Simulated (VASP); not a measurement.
Set up this calculation in VASP 6.6.1, as the native input.

- Task: single point
- Functional: PBEsol
- Dispersion: D3(BJ)
- Potentials or basis: VASP PAW PBE potentials, release 64 (In_d, Sb)
- Cutoff: 500 eV
- k mesh: 8 × 6 × 6
- Occupations: gaussian, width 0.15 eV
- Spin: no spin polarisation
- Dipole correction: no
- Further INCAR settings: ALGO = Normal; EDIFF = 1e-06; NBANDS = 38

The structure of InSb3 lies in POSCAR:

```
InSb3
1.0
   -4.6518153976      0.0000000000      0.0000000000
    0.0000000000      4.6518153976      4.6518153976
    0.0000000000      4.6518153976     -4.6518153976
In Sb
2 6
Direct
    0.0000000000     -0.0166466692      0.0166466692
    0.0000000000      0.5166466692      0.4833533308
    0.5000000000      0.2500000000      0.7500000000
    0.5000000000      0.7500000000      0.2500000000
    0.0000000000      0.4828024130     -0.0171975870
    0.0000000000      0.0171975870      0.5171975870
    0.5000000000      0.2500000000      0.2500000000
    0.5000000000      0.7500000000      0.7500000000
```

This cell differs from its parent crystal: atoms displaced along a vibrational mode.

These files were run (other wordings do the same):

INCAR

```
SYSTEM = InSb3
ALGO = Normal
EDIFF = 1E-6
ENCUT = 500
GGA = PS
GGA_COMPAT = .FALSE.
ISIF = 2
ISMEAR = 0
IVDW = 12
LASPH = .TRUE.
LCHARG = .FALSE.
LREAL = .FALSE.
LWAVE = .FALSE.
NBANDS = 38
NELM = 120
PREC = Accurate
SIGMA = 0.15
```

KPOINTS

```
k-points
0
G
  8 6 6
  0 0 0
```

Potentials or basis: VASP PAW PBE potentials, release 64 (In_d, Sb).

Run with:

```bash
$ cat potpaw_PBE.64/In_d/POTCAR potpaw_PBE.64/Sb/POTCAR > POTCAR
$ mpirun -np 1 vasp_std > vasp.out
```

Results of the run:

```json
{
  "Pressure": "0.0 GPa",
  "Largest force": "0.040 eV/Å",
  "Band gap on the k mesh": "zero (bands 28 and 29 overlap by 2.07 eV)",
  "Dispersion energy per atom": "-0.499 eV"
}
```

Caveat: the cell differs from its parent crystal (atoms displaced along a vibrational mode); the PAW data sets were made with another functional, which shifts forces and pressure a little; spin-orbit coupling is left out, which moves the levels of the heavy elements.

It took 9.7 min on 1 thread of Oxide Virtual Turin-like Processor, with other jobs on the host, peak memory 0.49 GiB.
